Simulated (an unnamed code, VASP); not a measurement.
## WS2 in VASP and in the unnamed code

```xyz
6
Lattice="3.1596 0.0000 0.0000 -1.5798 2.7363 0.0000 0.0000 0.0000 23.8038" Properties=species:S:1:pos:R:3 pbc="T T T"
W     0.0000    0.0000    6.0759
W     0.0000    0.0000   13.9678
S     0.0000    1.8242    7.6519
S     0.0000    1.8242    4.5000
S     0.0000    1.8242   15.5438
S     0.0000    1.8242   12.3919
```

Alike in both runs: task single point; functional PBE; dispersion D3(BJ); k mesh 9 × 9 × 1; occupations gaussian, width 0.05 eV; no spin polarisation.

|  | VASP | unnamed code |
| --- | --- | --- |
| version | VASP 6.6.1 | unnamed code |
| potentials or method | VASP PAW PBE potentials, release 64 (W_sv, S), cutoff 400 eV | scalar-relativistic, plane waves, PAW |
| valence electrons in the cell | 52 | 52 |

|  | VASP | unnamed code | unnamed code less VASP |
| --- | --- | --- | --- |
| gap on the k mesh at the Fermi level (eV) | 1.92 | 1.92 | -0.003 |
| least direct gap on the mesh (eV) | 1.92 | 1.92 | -0.003 |
| rms of the force components (eV/Å) | 0.018 | 0.017 | -0.0009 |

Neither program's run includes spin-orbit coupling.

How long it took:

- unnamed code: 17 s of wall time on 1 thread of an Arm Neoverse N1, started by `dft run input.yaml --threads 1 --pin off --max-ram 3072MiB --backend cpu --events-out ev --progress --plain --runs-dir out`.

Each time is that of a single run on a host shared with other jobs, which can slow it. A run may also have computed things that aren't shown. The unnamed code was a development build.
